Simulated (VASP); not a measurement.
# N (P6_3/mmc) in VASP: further runs

N is run at these levels: PBEsol; tasks: single point.

Program: VASP 6.6.1. These are calculated values, not measurements. Logs are shortened: lines on timing, memory, paths and dates and some standing lists are left out, and cuts for length are marked.

## (1) The cell of the first run

Symmetry: P6_3/mmc, No. 194, hexagonal system. Conventional cell: a = 4.367 Å, b = 4.367 Å, c = 7.719 Å, α = 90.00°, β = 90.00°, γ = 120.00°. N (site symmetry 3m) has 1 N at 1.10 Å within 1.5 Å.

## (2) Single point, PBEsol (strain along c alone, the other axes held: +4.0 %, then relaxed in part)

File INCAR:

```
SYSTEM = N
PREC = Accurate ; ENCUT = 520
EDIFF = 1E-6 ; ISMEAR = 0
SIGMA = 0.02 ; LREAL = .False.
LASPH = .True. ; NELM = 80
ALGO = Normal ; ISIF = 2
LWAVE = .False. ; LCHARG = .True.
GGA = PS ; LELF = .True.
LVHAR = .True. ; NBANDS = 18
```

File KPOINTS:

```
regular mesh
0
Gamma
  6 6 4
  0 0 0
```

File POSCAR:

```
N
1.0
    4.3671061469      0.0000000000      0.0000000000
   -2.1835530734      3.7820248642      0.0000000000
    0.0000000000      0.0000000000      7.7187611418
N
4
Direct
    0.3333333333      0.6666666667      0.3212596199
    0.3333333333      0.6666666667      0.1787403801
    0.6666666667      0.3333333333      0.8212596199
    0.6666666667      0.3333333333      0.6787403801
```

Potentials or basis: VASP PAW PBE potentials, release 64 (N).

Launch:

```console
$ cat potpaw_PBE.64/N/POTCAR > POTCAR
$ mpirun -np 1 vasp_std > vasp.out
```

OUTCAR:

```text
SYSTEM = N
   PREC = Accurate
   ENCUT = 520
   EDIFF = 1E-6
   ISMEAR = 0
   LREAL = .False.
   LASPH = .True.
   NELM = 80
   ISIF = 2
   GGA = PS

 ion  position               nearest neighbor table
   1  0.333  0.667  0.321-   2 1.10
   2  0.333  0.667  0.179-   1 1.10
   3  0.667  0.333  0.821-   4 1.10
   4  0.667  0.333  0.679-   3 1.10

  LATTYP: Found a hexagonal cell.
 ALAT       =     4.3671061469
 C/A-ratio  =     1.7674773367

  Lattice vectors:

 A1 = (   4.3671061469,   0.0000000000,   0.0000000000)
 A2 = (  -2.1835530734,   3.7820248642,   0.0000000000)
 A3 = (   0.0000000000,   0.0000000000,   7.7187611418)

Analysis of symmetry for initial positions (statically):
=====================================================================
 Subroutine PRICEL returns:
 Original cell was already a primitive cell.

 Routine SETGRP: Setting up the symmetry group for a
 hexagonal supercell.

 Subroutine GETGRP returns: Found 24 space group operations
 (whereof 12 operations were pure point group operations)
 out of a pool of 24 trial point group operations.

The static configuration has the point symmetry D_3d.
 The point group associated with its full space group is D_6h.

Analysis of symmetry for dynamics (positions and initial velocities):
=====================================================================
 Subroutine PRICEL returns:
 Original cell was already a primitive cell.

 Routine SETGRP: Setting up the symmetry group for a
 hexagonal supercell.

 Subroutine GETGRP returns: Found 24 space group operations
 (whereof 12 operations were pure point group operations)
 out of a pool of 24 trial point group operations.

The dynamic configuration has the point symmetry D_3d.
 The point group associated with its full space group is D_6h.

 Subroutine INISYM returns: Found 24 space group operations
 (whereof 12 operations are pure point group operations),
 and found     1 'primitive' translations

----------------------------------------------------------------------------------------

                                     Primitive cell

  volume of cell :     127.4869

  direct lattice vectors                    reciprocal lattice vectors
     4.367106147  0.000000000  0.000000000     0.228984588  0.132204313  0.000000000
    -2.183553073  3.782024864  0.000000000     0.000000000  0.264408627  0.000000000
     0.000000000  0.000000000  7.718761142     0.000000000  0.000000000  0.129554469

  length of vectors
     4.367106147  4.367106147  7.718761142     0.264408627  0.264408627  0.129554469

  position of ions in fractional coordinates (direct lattice)
     0.333333333  0.666666667  0.321259620
     0.333333333  0.666666667  0.178740380
     0.666666667  0.333333333  0.821259620
     0.666666667  0.333333333  0.678740380

  ion indices of the primitive-cell ions
   primitive index   ion index
                 1           1
                 2           2
                 3           3
                 4           4

----------------------------------------------------------------------------------------

 KPOINTS: regular mesh

Automatic generation of k-mesh.
 Grid dimensions read from file:
 generate k-points for:    6    6    4

 Generating k-lattice:

  Cartesian coordinates                     Fractional coordinates (reciprocal lattice)
     0.038164098  0.022034052  0.000000000     0.166666667  0.000000000  0.000000000
     0.000000000  0.044068104  0.000000000     0.000000000  0.166666667  0.000000000
     0.000000000  0.000000000  0.032388617     0.000000000  0.000000000  0.250000000

  Length of vectors
     0.044068104  0.044068104  0.032388617

  Shift w.r.t. Gamma in fractional coordinates (k-lattice)
     0.000000000  0.000000000  0.000000000

 Subroutine IBZKPT returns following result:
 ===========================================

 Found     21 irreducible k-points:

 Following reciprocal coordinates:
            Coordinates               Weight
  0.000000  0.000000  0.000000      1.000000
  0.166667  0.000000  0.000000      6.000000
  0.333333  0.000000  0.000000      6.000000
  0.500000  0.000000  0.000000      3.000000
  0.166667  0.166667  0.000000      6.000000
  0.333333  0.166667  0.000000     12.000000
[... 13 lines left out ...]
  0.333333  0.166667  0.500000     12.000000
  0.333333  0.333333  0.500000      2.000000
   k-points           NKPTS =     21   k-points in BZ     NKDIM =     21   number of bands    NBANDS=     18
   number of dos      NEDOS =    301   number of ions     NIONS =      4
   total plane-waves  NPLWV =  61440
   dimension x,y,z NGX =    32 NGY =   32 NGZ =   60
   dimension x,y,z NGXF=    64 NGYF=   64 NGZF=  120
   ions per type =               4
   NGX,Y,Z   is equivalent  to a cutoff of  12.18, 12.18, 12.92 a.u.
   NGXF,Y,Z  is equivalent  to a cutoff of  24.36, 24.36, 25.85 a.u.
 SYSTEM =  N
   PREC   = accura    normal or accurate (medium, high low for compatibility)
   ISTART =      0    job   : 0-new  1-cont  2-samecut
   ICHARG =      2    charge: 1-file 2-atom 10-const
   ISPIN  =      1    spin polarized calculation?
   LNONCOLLINEAR =      F non collinear calculations
   LSORBIT =      F    spin-orbit coupling
   LASPH  =      T    aspherical Exc in radial PAW
   ENCUT  =  520.0 eV  38.22 Ry    6.18 a.u.   8.12  8.12 14.35*2*pi/ulx,y,z
   NELM   =     80;   NELMIN=  2; NELMDL= -5     # of ELM steps
   EDIFF  = 0.1E-05   stopping-criterion for ELM
   LREAL  =      F    real-space projection
[... 7 lines left out ...]
   TEBEG  =    0.0;   TEEND  =   0.0 temperature during run
   PSTRESS=    0.0 pullay stress
   NELECT =      20.0000    total number of electrons
   NUPDOWN=      -1.0000    fix difference up-down
   EMIN   =  10.00;   EMAX   =-10.00  energy-range for DOS
   EFERMI =   0.00;   METHOD = LEGACY
   ISMEAR =     0;   SIGMA  =   0.02  broadening in eV -4-tet -1-fermi 0-gaus
   EFERMI_NEDOS =   21; number of points for ismear=-14 and -15
   IALGO  =     38    algorithm
   IMIX   =      4    mixing-type and parameters
     AMIX     =   0.40;   BMIX     =  1.00
     AMIX_MAG =   1.60;   BMIX_MAG =  1.00
  volume/ion in A,a.u.               =      31.87       215.08
  Fermi-wavevector in a.u.,A,eV,Ry     =   0.882937  1.668508 10.606793  0.779577
  Thomas-Fermi vector in A             =   2.003635
   LORBIT       =      0    0 simple, 1 ext, 2 COOP (PROOUT), +10 PAW based schemes
   GGA     = PS    functional components
   LHFCALC =     F    Hartree Fock is set to
   AEXX    =    0.0000 exact exchange contribution
   IVDW    =     0    specifies the selected vdW correction
   LEPSILON=     F    determine dielectric tensor
   LRPA    =     F    only Hartree local field effects (RPA)
 non-spin polarized calculation
 Gauss-broadening in eV      SIGMA  =   0.02
  energy-cutoff  :      520.00
  volume of cell :      127.49
 maximum number of plane-waves:      3454
   NGX = 17   NGY = 17   NGZ = 29

 number of electron      20.0000001 magnetization

 Free energy of the ion-electron system (eV)
  ---------------------------------------------------
  ext. energy  EPLUGINS =         0.00000000
  ---------------------------------------------------
  free energy    TOTEN  =       -34.12435772 eV

  energy without entropy =      -34.12435772  energy(sigma->0) =      -34.12435772

 E-fermi :  -7.3586     XC(G=0):  -5.1625

 val. band max:       -7.4503203067   @ k =   0.0000   0.0000   0.0000
 cond. band min:       0.0226984880   @ k =   0.3333   0.3333   0.0000
 fundamental gap:      7.4730187947
 Fermi energy:        -7.3586202591

 k-point     1 :       0.0000    0.0000    0.0000
  band No.  band energies     occupation
      1     -25.8851      2.00000
      2     -25.8764      2.00000
      3     -11.1170      2.00000
      4     -10.7317      2.00000
      5      -9.1363      2.00000
      6      -9.1363      2.00000
[... 10 lines left out ...]
     17       4.3360      0.00000
     18       8.8141      0.00000

 k-point     2 :       0.1667    0.0000    0.0000
  band No.  band energies     occupation
      1     -25.8826      2.00000
      2     -25.8750      2.00000
      3     -11.0841      2.00000
      4     -10.7443      2.00000
      5      -9.1845      2.00000
      6      -9.1514      2.00000
[... 10 lines left out ...]
     17       4.7568      0.00000
     18       7.3577      0.00000

 k-point     3 :       0.3333    0.0000    0.0000
  band No.  band energies     occupation
      1     -25.8776      2.00000
      2     -25.8727      2.00000
      3     -11.0042      2.00000
      4     -10.7833      2.00000
      5      -9.2856      2.00000
      6      -9.2411      2.00000
[... 10 lines left out ...]
     17       5.7653      0.00000
     18       5.7831      0.00000

 k-point     4 :       0.5000    0.0000    0.0000
  band No.  band energies     occupation
      1     -25.8747      2.00000
      2     -25.8718      2.00000
      3     -10.9451      2.00000
      4     -10.8214      2.00000
      5      -9.3339      2.00000
      6      -9.2811      2.00000
[... 312 lines left out ...]
      4     -10.9089      2.00000
      5      -9.2213      2.00000
      6      -9.2213      2.00000
[... 10 lines left out ...]
     17       6.5988      0.00000
     18       6.5988      0.00000

 k-point    20 :       0.3333    0.1667    0.5000
  band No.  band energies     occupation
      1     -25.8732      2.00000
      2     -25.8732      2.00000
      3     -10.8892      2.00000
      4     -10.8892      2.00000
      5      -9.2714      2.00000
      6      -9.2714      2.00000
[... 10 lines left out ...]
     17       5.4877      0.00000
     18       5.4877      0.00000

 k-point    21 :       0.3333    0.3333    0.5000
  band No.  band energies     occupation
      1     -25.8722      2.00000
      2     -25.8722      2.00000
      3     -10.8825      2.00000
      4     -10.8825      2.00000
      5      -9.2435      2.00000
      6      -9.2435      2.00000
[... 10 lines left out ...]
     17       4.9292      0.00000
     18       4.9292      0.00000

------------------------ aborting loop because EDIFF is reached ----------------------------------------

  FORCE on cell =-STRESS in cart. coord.  units (eV):
  Direction    XX          YY          ZZ          XY          YZ          ZX
  --------------------------------------------------------------------------------------
  -------------------------------------------------------------------------------------
  Total       -0.0925665     -0.0925665      3.9078179     -0.0000000     -0.0000000      0.0000000
  in kB       -1.1633191     -1.1633191     49.1110450     -0.0000000     -0.0000000      0.0000000
  external PRESSURE =      15.5948023 kB  Pullay stress =       0.0000000 kB

 VOLUME and BASIS-vectors are now :
 -----------------------------------------------------------------------------
  energy-cutoff  :      520.00
  volume of cell :      127.49
      direct lattice vectors                 reciprocal lattice vectors
     4.367106147  0.000000000  0.000000000     0.228984588  0.132204313  0.000000000
    -2.183553073  3.782024864  0.000000000     0.000000000  0.264408627  0.000000000
     0.000000000  0.000000000  7.718761142     0.000000000  0.000000000  0.129554469

 POSITION                                       TOTAL-FORCE (eV/Angst)
 -----------------------------------------------------------------------------------
     -0.00000      2.52135      2.47973         0.000000      0.000000      1.869198
     -0.00000      2.52135      1.37965        -0.000000      0.000000     -1.869198
      2.18355      1.26067      6.33911         0.000000      0.000000      1.869198
      2.18355      1.26067      5.23903        -0.000000      0.000000     -1.869198
 -----------------------------------------------------------------------------------
    total drift:                                0.000000     -0.000000      0.000000

  FREE ENERGIE OF THE ION-ELECTRON SYSTEM (eV)
  ---------------------------------------------------
  free  energy   TOTEN  =       -34.1243577220 eV

  energy  without entropy=      -34.1243577220  energy(sigma->0) =      -34.12435772
```

Run time: 24 s. Hardware: 1 thread of AMD EPYC 9R45 (Zen 5), shared host; peak memory 0.2 GiB.

What came out:

```
Free energy            : -34.1244 eV
Pressure               : 1.6 GPa
Largest force          : 1.869 eV/Å
Band gap on the k mesh : 7.47 eV (least direct gap 7.60 eV)
```

Forces on the atoms (eV/Å):
```
N    0.000  0.000  1.869
N    0.000  0.000 -1.869
N    0.000  0.000  1.869
N    0.000  0.000 -1.869
```

Stress tensor (GPa, compression positive):
```
-0.12  0.00  0.00
 0.00 -0.12  0.00
 0.00  0.00  4.91
```

Caveat: the cell differs from its parent crystal (strain along c alone, the other axes held: +4.0 %, then relaxed in part); the standard files for N, O and F lose accuracy on very short bonds; the stress differs along the axes, from -0 to 5 GPa; this functional lacks dispersion, which holds the molecules together, so the pressure and a relaxed volume are unreliable; the PAW data sets were made with another functional, which shifts forces and pressure a little. A k mesh can miss the band edges.

## (3) Single point, PBEsol

File INCAR:

```
ALGO = Normal ; EDIFF = 1E-6
ENCUT = 520 ; GGA = PS
ISIF = 2 ; ISMEAR = 0
LASPH = True ; LCHARG = False
LREAL = False ; LWAVE = False
NBANDS = 18 ; NELM = 100
PREC = Accurate ; SIGMA = 0.02
```

File KPOINTS:

```
k-points
0
Gamma
  6 6 4
```

POSCAR is that of step 2.

Potentials or basis: VASP PAW PBE potentials, release 64 (N).

Launch:

```console
$ cat potpaw_PBE.64/N/POTCAR > POTCAR
$ mpirun -np 1 vasp_std > vasp.out
```

It took 23 s on 1 thread of AMD EPYC 9R45 (Zen 5), shared host; peak memory 0.2 GiB.

It converged, with:

```yaml
Free_energy: -34.1244 eV
Pressure: 1.6 GPa
Largest_force: 1.869 eV/Å
Band_gap_on_the_k_mesh: 7.47 eV (least direct gap 7.60 eV)
```

Forces in eV/Å, atoms in the order of the input:
```
N    0.000  0.000  1.869
N    0.000  0.000 -1.869
N    0.000  0.000  1.869
N    0.000  0.000 -1.869
```

Stress tensor (GPa, compression positive):
```
-0.12  0.00  0.00
 0.00 -0.12  0.00
 0.00  0.00  4.91
```

Levels at points of the mesh, in eV from the valence-band top:
```
           k point  band 8  band 9  band 10  band 11  band 12  band 13
(0.00, 0.00, 0.00)   -1.64   -0.63     0.00     8.02     8.02     8.30
(0.50, 0.00, 0.00)   -1.67   -0.30    -0.10     7.49     7.82     7.96
(0.00, 0.00, 0.50)   -1.66   -0.30    -0.30     8.16     8.16     8.16
(0.50, 0.00, 0.50)   -1.71   -0.21    -0.21     7.73     7.73     8.07
```

Caveat: the standard files for N, O and F lose accuracy on very short bonds; the stress differs along the axes, from -0 to 5 GPa; this functional lacks dispersion, which holds the molecules together, so the pressure and a relaxed volume are unreliable; the PAW data sets were made with another functional, which shifts forces and pressure a little. A k mesh can miss the band edges.
